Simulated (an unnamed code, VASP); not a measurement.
# One calculation of Si3O8, two programs

```
Si O
1.0
     9.01140    0.00000    0.00000
     0.00000    9.01140    0.00000
     0.00000    0.00000    3.57148
Si O
6 16
Cartesian
  4.5057 4.5057 0.0000
  0.0000 0.0000 0.0000
  7.7785 5.7386 0.0000
  1.2329 3.2728 0.0000
  5.7386 1.2329 0.0000
  3.2728 7.7785 0.0000
  4.5057 4.5057 1.7857
  6.1421 5.1222 0.0000
  2.8693 3.8892 0.0000
  5.1222 2.8693 0.0000
  3.8892 6.1421 0.0000
  0.0000 0.0000 1.7857
  8.3949 7.3750 0.0000
  0.6165 1.6364 0.0000
  7.3750 0.6165 0.0000
  1.6364 8.3949 0.0000
  7.7785 5.7386 1.7857
  0.0000 4.5057 0.0000
  1.2329 3.2728 1.7857
  5.7386 1.2329 1.7857
  4.5057 0.0000 0.0000
  3.2728 7.7785 1.7857
```

Alike in both runs: task single point; functional PBE; k mesh 2 × 2 × 6; occupations gaussian, width 0.1 eV; collinear spin.

|  | VASP | unnamed code |
| --- | --- | --- |
| version | VASP 6.6.1 | unnamed code |
| potentials or method | VASP PAW PBE potentials, release 64 (Si, O) | scalar-relativistic, plane waves, PAW |
| plane-wave cutoff (eV) | 600 | 420 |
| valence electrons in the cell | 120 | 120 |

```tsv
	VASP	unnamed code	unnamed code less VASP
gap on the k mesh at the Fermi level (eV)	none	none	-
pressure (GPa)	-13.3	-13.0	+0.24
traceless stress, the component that is largest in VASP (GPa)	-1.01	-1.04	-0.028
rms of the force components (eV/Å)	0.779	0.777	-0.0019
net moment per atom (μB)	0.36	0.36	-0.001
```

Atom by atom the forces differ by 0.002 eV/Å (rms over components). A gap of «none» marks a metal or a gap that the smearing closes. With one functional, cell and mesh, what is left measures potentials, basis and numerics.

Time and hardware:

- unnamed code: 74 s of wall time on 1 thread of an Arm Neoverse V2, started by `dft run input.yaml --threads 1 --pin off --max-ram 2560MiB --backend cpu --events-out ev --progress --plain --runs-dir out`.

Each time is that of a single run on a shared host, so it is rough. A run may also have computed things that aren't shown. The unnamed code was a development build.
